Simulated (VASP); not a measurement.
# Mg16O17 (a cell with a defect) in VASP: notebook

Runs on Mg16O17 (a cell with a defect). Level: PBE. Tasks: single point.

Everything below comes from runs of VASP 6.6.1. Logs are shortened: lines on timing, memory, paths and dates and some standing lists are left out, and cuts for length are marked.

## Step 1: The cell of the first run

The cell holds a defect, 33 atoms: a = 7.369 Å, b = 7.369 Å, c = 7.369 Å, α = 109.47°, β = 109.47°, γ = 109.47°.

## Step 2: Single point, PBE

The input, INCAR:

```
ALGO = Normal ; EDIFF = 1E-6
ENCUT = 520 ; GGA = PE
GGA_COMPAT = False ; ISIF = 2
ISMEAR = -1 ; LASPH = True
LCHARG = True ; LELF = True
LREAL = Auto ; LVHAR = True
LWAVE = False ; NBANDS = 89
NELECT = 136.0 ; NELM = 120
PREC = Accurate ; SIGMA = 0.01
```

The input, KPOINTS:

```
k-points
0
Gamma
  1 1 1
```

The input, POSCAR:

```
Mg16O17
1.0
   -4.2543812300      4.2543812300      4.2543812300
    4.2543812300     -4.2543812300      4.2543812300
    4.2543812300      4.2543812300     -4.2543812300
Mg O
16 17
Direct
    0.0026845051      0.0025829290      0.0033196698
    0.0025783339      0.2570764865      0.7508725221
    0.0048938701      0.4977786494      0.4985474645
    0.0025946540      0.7501410913      0.2578677512
    0.2572007001      0.0024613509      0.7508619981
    0.2433298947      0.2432046293      0.4962476752
    0.2433208655      0.4955209979      0.2439438520
    0.2571908754      0.7501160098      0.0031889407
    0.4979349621      0.0047446069      0.4985436172
    0.4956455752      0.2431431645      0.2439099511
    0.4979126576      0.4977987845      0.0055267700
    0.4978807979      0.7502047379      0.7509501264
    0.7502728065      0.0024437362      0.2578796238
    0.7502793525      0.2571072511      0.0032234903
    0.7502388080      0.4977190375      0.7508790713
    0.7502473072      0.7500589553      0.4985458066
    0.0066789155      0.0065501901      0.5133281209
   -0.0121144237      0.2441340286      0.2449011895
    0.0066832668      0.5125534309      0.0073038874
    0.0663760569      0.7501081822      0.7508356451
    0.2442643079     -0.0122727407      0.2448796554
    0.2442595493      0.2441279074     -0.0115228309
    0.2562667176      0.4937302472      0.7508756596
    0.2562724593      0.7501272390      0.4944846737
    0.5126801027      0.0065319186      0.0072971456
    0.4938440820      0.2561376478      0.7508776643
    0.4341829474      0.4340054477      0.4347307806
    0.4938311332      0.7501184920      0.2569050276
    0.7502585460      0.0662740980      0.7508913663
    0.7502704916      0.2561149257      0.4944840606
    0.7502701417      0.4936818159      0.2569031338
    0.7502546944      0.7501221435      0.0670978435
    0.7502736703      0.7501606237      0.7509908310
```

Potentials or basis: VASP PAW PBE potentials, release 64 (Mg, O).

Command:

```console
$ cat potpaw_PBE.64/Mg/POTCAR potpaw_PBE.64/O/POTCAR > POTCAR
$ mpirun -np 1 vasp_gam > vasp.out
```

OUTCAR:

```text
EDIFF = 1E-6
   ENCUT = 520
   GGA = PE
   ISIF = 2
   ISMEAR = -1
   LASPH = True
   LREAL = Auto
   NELECT = 136.0
   NELM = 120
   PREC = Accurate

 ion  position               nearest neighbor table
   1  0.003  0.003  0.003-  33 1.86  18 2.12  22 2.12  21 2.12  29 2.45  20 2.45  32 2.45   6 2.97
                             7 2.97  10 2.97  16 3.04  12 3.04  15 3.04  14 3.05   2 3.05  13 3.05
   2  0.003  0.257  0.751-  29 1.92  23 2.09  17 2.10  22 2.10  30 2.16  19 2.16  15 2.97  13 2.97
                             3 2.97   8 2.97   7 2.97  11 2.98   6 2.98   9 3.04  14 3.04   1 3.05
   3  0.005  0.498  0.499-  20 1.92  18 2.09  31 2.10  30 2.10  23 2.16  24 2.16  12 2.97   6 2.97
                             2 2.97   7 2.97   4 2.97  14 2.98  13 2.98   8 3.04   5 3.04  16 3.05
   4  0.003  0.750  0.258-  32 1.92  24 2.09  19 2.10  21 2.10  17 2.16  31 2.16  16 2.97   5 2.97
                            14 2.97   3 2.97   6 2.97   9 2.98   7 2.98  13 3.04  11 3.04  15 3.05
   5  0.257  0.002  0.751-  20 1.92  26 2.09  17 2.10  22 2.10  24 2.16  25 2.16  12 2.97   4 2.97
                            10 2.97   9 2.97  14 2.97  11 2.98   6 2.98   8 3.04   3 3.04  16 3.05
   6  0.243  0.243  0.496-  27 1.92  17 2.09  26 2.10  23 2.10  18 2.16  21 2.16   1 2.97   3 2.97
                            13 2.97   9 2.97   4 2.97   5 2.98   2 2.98   7 3.04  10 3.04  15 3.05
   7  0.243  0.496  0.244-  27 1.92  19 2.09  28 2.10  24 2.10  18 2.16  22 2.16   1 2.97  11 2.97
                             3 2.97  14 2.97   2 2.97   4 2.98   8 2.98   6 3.04  10 3.04  16 3.05
   8  0.257  0.750  0.003-  20 1.92  28 2.09  19 2.10  21 2.10  23 2.16  25 2.16  12 2.97  10 2.97
                             2 2.97  11 2.97  13 2.97   7 2.98   9 2.98   3 3.04   5 3.04  15 3.05
   9  0.498  0.005  0.499-  29 1.92  21 2.09  28 2.10  24 2.10  30 2.16  26 2.16  15 2.97  13 2.97
[... 16 lines left out ...]
  18  0.988  0.244  0.245-   3 2.09  14 2.10  13 2.10   1 2.12   6 2.16   7 2.16
  19  0.007  0.513  0.007-   7 2.09   8 2.10   4 2.10  15 2.12  14 2.16   2 2.16
  20  0.066  0.750  0.751-   3 1.92   5 1.92   8 1.92  16 2.45  15 2.45   1 2.45
  21  0.244  0.988  0.245-   9 2.09   8 2.10   4 2.10   1 2.12  10 2.16   6 2.16
  22  0.244  0.244  0.988-  11 2.09   5 2.10   2 2.10   1 2.12   7 2.16  10 2.16
[... 8 lines left out ...]
  31  0.750  0.494  0.257-  14 2.09  10 2.10   3 2.10  16 2.12   4 2.16  11 2.16
  32  0.750  0.750  0.067-  13 1.92   4 1.92  11 1.92  12 2.45  15 2.45   1 2.45
  33  0.750  0.750  0.751-   1 1.86  15 1.86  12 1.86  16 1.86

  LATTYP: Found a body centered cubic cell.
 ALAT       =     8.5087624600

  Lattice vectors:

 A1 = (  -4.2543812300,   4.2543812300,   4.2543812300)
 A2 = (   4.2543812300,  -4.2543812300,   4.2543812300)
 A3 = (   4.2543812300,   4.2543812300,  -4.2543812300)

Analysis of symmetry for initial positions (statically):
=====================================================================
 Subroutine PRICEL returns:
 Original cell was already a primitive cell.

 Routine SETGRP: Setting up the symmetry group for a
 body centered cubic supercell.

[... 172 lines left out ...]
   EFERMI_NEDOS =   21; number of points for ismear=-14 and -15
   IALGO  =     38    algorithm
   IMIX   =      4    mixing-type and parameters
     AMIX     =   0.40;   BMIX     =  1.00
     AMIX_MAG =   1.60;   BMIX_MAG =  1.00
  volume/ion in A,a.u.               =       9.33        62.99
  Fermi-wavevector in a.u.,A,eV,Ry     =   1.246612  2.355756 21.144027  1.554042
  Thomas-Fermi vector in A             =   2.380782
   LORBIT       =      0    0 simple, 1 ext, 2 COOP (PROOUT), +10 PAW based schemes
   GGA     = PE    functional components
   LHFCALC =     F    Hartree Fock is set to
   AEXX    =    0.0000 exact exchange contribution
   IVDW    =     0    specifies the selected vdW correction
   LEPSILON=     F    determine dielectric tensor
   LRPA    =     F    only Hartree local field effects (RPA)
 non-spin polarized calculation
  energy-cutoff  :      520.00
  volume of cell :      308.01
 maximum number of plane-waves:      4196
 NGX is ok and might be reduce to    54

 number of electron     136.0000000 magnetization

 Free energy of the ion-electron system (eV)
  ---------------------------------------------------
  ext. energy  EPLUGINS =         0.00000000
  ---------------------------------------------------
  free energy    TOTEN  =      -180.18681535 eV

  energy without entropy =     -180.18681535  energy(sigma->0) =     -180.18681535

 E-fermi :   5.3356     XC(G=0): -11.1320

 val. band max:        4.9920447341   @ k =   0.0000   0.0000   0.0000
 cond. band min:       7.7024770722   @ k =   0.0000   0.0000   0.0000
 fundamental gap:      2.7104323381
 Fermi energy:         5.3355593153

 k-point     1 :       0.0000    0.0000    0.0000
  band No.  band energies     occupation
      1     -14.2369      2.00000
      2     -13.2578      2.00000
      3     -13.2575      2.00000
      4     -13.1386      2.00000
      5     -13.1385      2.00000
      6     -13.1379      2.00000
[... 72 lines left out ...]
     79      12.0934      0.00000
     80      12.5890      0.00000
 [bands above 80 left out]

------------------------ aborting loop because EDIFF is reached ----------------------------------------

  FORCE on cell =-STRESS in cart. coord.  units (eV):
  Direction    XX          YY          ZZ          XY          YZ          ZX
  --------------------------------------------------------------------------------------
  -------------------------------------------------------------------------------------
  Total       36.2455347     36.2228034     36.2194142      0.0074835     -0.0080120     -0.0021405
  in kB      188.5366954    188.4184550    188.4008255      0.0389267     -0.0416758     -0.0111343
  external PRESSURE =     188.4519919 kB  Pullay stress =       0.0000000 kB

 VOLUME and BASIS-vectors are now :
 -----------------------------------------------------------------------------
  energy-cutoff  :      520.00
  volume of cell :      308.01
      direct lattice vectors                 reciprocal lattice vectors
    -4.254381230  4.254381230  4.254381230     0.000000000  0.117525904  0.117525904
     4.254381230 -4.254381230  4.254381230     0.117525904  0.000000000  0.117525904
     4.254381230  4.254381230 -4.254381230     0.117525904  0.117525904  0.000000000

 POSITION                                       TOTAL-FORCE (eV/Angst)
 -----------------------------------------------------------------------------------
      0.01369      0.01456      0.00829        -0.007206     -0.005975     -0.005825
      4.27723      2.11177     -2.08983        -0.002795      0.003671     -0.005566
      4.21793      0.02409      0.01755         0.005845     -0.003072     -0.002544
      4.27742     -2.08328      2.10536        -0.002795     -0.004408      0.002186
      2.11069      4.27821     -2.08975         0.003031     -0.002284     -0.005598
      2.11069      2.11176     -0.04132         0.002956      0.003289      0.005337
[... 25 lines left out ...]
      0.28490      0.28602      6.09772         0.007979      0.008991     -0.008809
      3.19452      3.19548      3.18842        -0.002879     -0.003497      0.001826
 -----------------------------------------------------------------------------------
    total drift:                               -0.002817     -0.000294      0.000096

  FREE ENERGIE OF THE ION-ELECTRON SYSTEM (eV)
  ---------------------------------------------------
  free  energy   TOTEN  =      -180.1868153469 eV

  energy  without entropy=     -180.1868153469  energy(sigma->0) =     -180.18681535
```

OSZICAR:

```text
N       E                     dE             d eps       ncg     rms          rms(c)
DAV:   1     0.133485701753E+04    0.13349E+04   -0.78327E+04   186   0.151E+03
DAV:   2    -0.798795539936E+02   -0.14147E+04   -0.13583E+04   267   0.344E+02
DAV:   3    -0.210740758829E+03   -0.13086E+03   -0.12995E+03   204   0.112E+02
DAV:   4    -0.212846046883E+03   -0.21053E+01   -0.21008E+01   220   0.154E+01
DAV:   5    -0.212862178558E+03   -0.16132E-01   -0.16124E-01   212   0.142E+00    0.320E+01
DAV:   6    -0.180619143378E+03    0.32243E+02   -0.14181E+02   204   0.379E+01    0.950E+00
DAV:   7    -0.180432945059E+03    0.18620E+00   -0.42581E+00   220   0.773E+00    0.602E+00
DAV:   8    -0.180206004118E+03    0.22694E+00   -0.50461E-01   196   0.316E+00    0.151E+00
DAV:   9    -0.180184625810E+03    0.21378E-01   -0.67798E-02   228   0.149E+00    0.445E-01
DAV:  10    -0.180187698752E+03   -0.30729E-02   -0.61097E-02   204   0.869E-01    0.313E-01
DAV:  11    -0.180186762260E+03    0.93649E-03   -0.11378E-02   204   0.411E-01    0.540E-02
DAV:  12    -0.180186843052E+03   -0.80791E-04   -0.12763E-03   228   0.150E-01    0.402E-02
DAV:  13    -0.180186818255E+03    0.24797E-04   -0.18474E-04   204   0.497E-02    0.159E-02
DAV:  14    -0.180186815809E+03    0.24461E-05   -0.33677E-05   212   0.244E-02    0.577E-03
DAV:  15    -0.180186816657E+03   -0.84850E-06   -0.11162E-05   220   0.151E-02    0.562E-03
DAV:  16    -0.180186815428E+03    0.12291E-05   -0.14508E-06   116   0.658E-03    0.335E-03
DAV:  17    -0.180186815347E+03    0.81232E-07   -0.17629E-06   124   0.548E-03
   1 F= -.18018682E+03 E0= -.18018682E+03  d E =-.205360E-14
```

It took 1.7 min on 1 thread of Intel Xeon 8481C, shared host; peak memory 0.39 GiB.

What came out:

- Free energy: -180.1868 eV
- Largest force: 0.019 eV/Å

Forces on the atoms (eV/Å):
```
Mg  -0.007 -0.006 -0.006
Mg  -0.003  0.004 -0.006
Mg   0.006 -0.003 -0.003
Mg  -0.003 -0.004  0.002
Mg   0.003 -0.002 -0.006
Mg   0.003  0.003  0.005
Mg   0.002  0.006  0.004
Mg   0.003 -0.005 -0.002
Mg  -0.003  0.006 -0.003
Mg   0.006  0.003  0.004
Mg  -0.003 -0.002  0.005
Mg  -0.008  0.006  0.007
Mg  -0.004 -0.003  0.002
Mg  -0.006  0.002 -0.003
Mg   0.006 -0.006  0.007
Mg   0.007  0.006 -0.006
O   -0.005 -0.004  0.015
O    0.014  0.005  0.005
O   -0.004  0.014 -0.004
O   -0.008  0.010  0.009
O    0.005  0.015  0.005
O    0.006  0.005  0.015
O    0.005 -0.004 -0.015
O    0.006 -0.017 -0.006
O    0.015 -0.004 -0.004
O   -0.005  0.006 -0.015
O   -0.009 -0.010 -0.009
O   -0.004 -0.015  0.004
O    0.010 -0.010  0.009
O   -0.016  0.004 -0.007
O   -0.015 -0.005  0.004
O    0.008  0.009 -0.009
O   -0.003 -0.003  0.002
```

Levels at points of the mesh, in eV from the Fermi level:
```
           k point  band 64  band 65  band 66  band 67  band 68  band 69  band 70  band 71  band 72  band 73
(0.00, 0.00, 0.00)    -2.09    -2.02    -0.35    -0.35    -0.34     2.37     6.60     6.61     6.61     6.63
```

Caveat: the k points lie up to 1.04 Å⁻¹ apart, too coarse for converged energies, forces and pressures; the cell carries a net charge on a neutralising background, which shifts energy and pressure; the cell is charged against a uniform background, so pressure and absolute levels hang on convention.

## Step 3: Single point, PBE

The input, INCAR:

```
SYSTEM = Mg16O17
ALGO     = Normal         ! electronic algorithm
EDIFF    = 1E-6           ! SCF threshold, eV
ENCUT    = 520            ! plane-wave cutoff, eV
GGA      = PE             ! functional
GGA_COMPAT= .FALSE.      
ISIF     = 2              ! what is computed and relaxed
ISMEAR   = -1             ! smearing method
LASPH    = .TRUE.         ! aspherical terms in the spheres
LCHARG   = .FALSE.        ! write CHGCAR
LREAL    = Auto         
LWAVE    = .FALSE.        ! write WAVECAR
NBANDS   = 89             ! bands
NELECT   = 136.0        
NELM     = 120            ! most SCF steps
PREC     = Accurate       ! precision mode
SIGMA    = 0.01           ! smearing width, eV
```

The input, KPOINTS:

```
k-points
0
G
  1 1 1
  0 0 0
```

The input, POSCAR:

```
Mg16O17
1.0
   -4.2543812300      4.2543812300      4.2543812300
    4.2543812300     -4.2543812300      4.2543812300
    4.2543812300      4.2543812300     -4.2543812300
Mg O
16 17
Direct
    0.0026845267      0.0025829843      0.0033196367
    0.0025784008      0.2570765150      0.7508725305
    0.0048938962      0.4977787334      0.4985474703
    0.0025946194      0.7501410493      0.2578676994
    0.2572007399      0.0024613450      0.7508620707
    0.2433299801      0.2432046975      0.4962477234
    0.2433209306      0.4955210608      0.2439439354
    0.2571909852      0.7501160163      0.0031889479
    0.4979349253      0.0047446383      0.4985435920
    0.4956455207      0.2431431139      0.2439098529
    0.4979125954      0.4977987128      0.0055266556
    0.4978808634      0.7502047483      0.7509500976
    0.7502727958      0.0024437161      0.2578795695
    0.7502793773      0.2571073068      0.0032235005
    0.7502388309      0.4977190302      0.7508789945
    0.7502472927      0.7500590162      0.4985458250
    0.0066788796      0.0065501887      0.5133281156
   -0.0121144527      0.2441340923      0.2449011839
    0.0066832281      0.5125533849      0.0073038824
    0.0663760450      0.7501081420      0.7508356274
    0.2442643110     -0.0122727601      0.2448796767
    0.2442596100      0.2441278635     -0.0115228273
    0.2562667615      0.4937303186      0.7508757037
    0.2562725203      0.7501272988      0.4944847173
    0.5126800778      0.0065319722      0.0072971834
    0.4938440836      0.2561376005      0.7508777017
    0.4341829987      0.4340054170      0.4347307869
    0.4938311558      0.7501184843      0.2569050447
    0.7502585752      0.0662741500      0.7508914522
    0.7502705628      0.2561150356      0.4944841297
    0.7502700927      0.4936817804      0.2569030467
    0.7502546969      0.7501221276      0.0670978891
    0.7502736185      0.7501605586      0.7509907616
```

Potentials or basis: VASP PAW PBE potentials, release 64 (Mg, O).

Command:

```console
$ cat potpaw_PBE.64/Mg/POTCAR potpaw_PBE.64/O/POTCAR > POTCAR
$ mpirun -np 1 vasp_gam > vasp.out
```

Wall time 93 s (1 thread of Intel Xeon 8481C, shared host); peak memory 0.4 GiB.

Results (log left out):

```yaml
Free_energy: -180.1868 eV
Largest_force: 0.019 eV/Å
```

Forces on the atoms (eV/Å):
```
Mg  -0.007 -0.006 -0.006
Mg  -0.003  0.004 -0.006
Mg   0.006 -0.003 -0.003
Mg  -0.003 -0.004  0.002
Mg   0.003 -0.002 -0.006
Mg   0.003  0.003  0.005
Mg   0.002  0.006  0.004
Mg   0.003 -0.005 -0.002
Mg  -0.003  0.006 -0.003
Mg   0.006  0.003  0.004
Mg  -0.003 -0.002  0.005
Mg  -0.008  0.006  0.007
Mg  -0.004 -0.003  0.002
Mg  -0.006  0.002 -0.003
Mg   0.006 -0.006  0.007
Mg   0.007  0.006 -0.006
O   -0.005 -0.004  0.015
O    0.014  0.005  0.005
O   -0.004  0.014 -0.004
O   -0.008  0.010  0.009
O    0.005  0.015  0.005
O    0.006  0.005  0.015
O    0.005 -0.004 -0.015
O    0.006 -0.017 -0.006
O    0.015 -0.004 -0.004
O   -0.005  0.006 -0.015
O   -0.009 -0.010 -0.009
O   -0.004 -0.015  0.004
O    0.010 -0.010  0.009
O   -0.016  0.004 -0.007
O   -0.015 -0.005  0.004
O    0.008  0.009 -0.009
O   -0.003 -0.003  0.002
```

Levels at points of the mesh, in eV from the Fermi level:
```tsv
k point	band 66	band 67	band 68	band 69	band 70	band 71
(0.00, 0.00, 0.00)	-0.35	-0.35	-0.34	2.37	6.60	6.61
```

Caveat: the k points lie up to 1.04 Å⁻¹ apart, too coarse for converged energies, forces and pressures; the cell carries a net charge on a neutralising background, which shifts energy and pressure; the cell is charged against a uniform background, so pressure and absolute levels hang on convention.

[end of part 1 of 3]
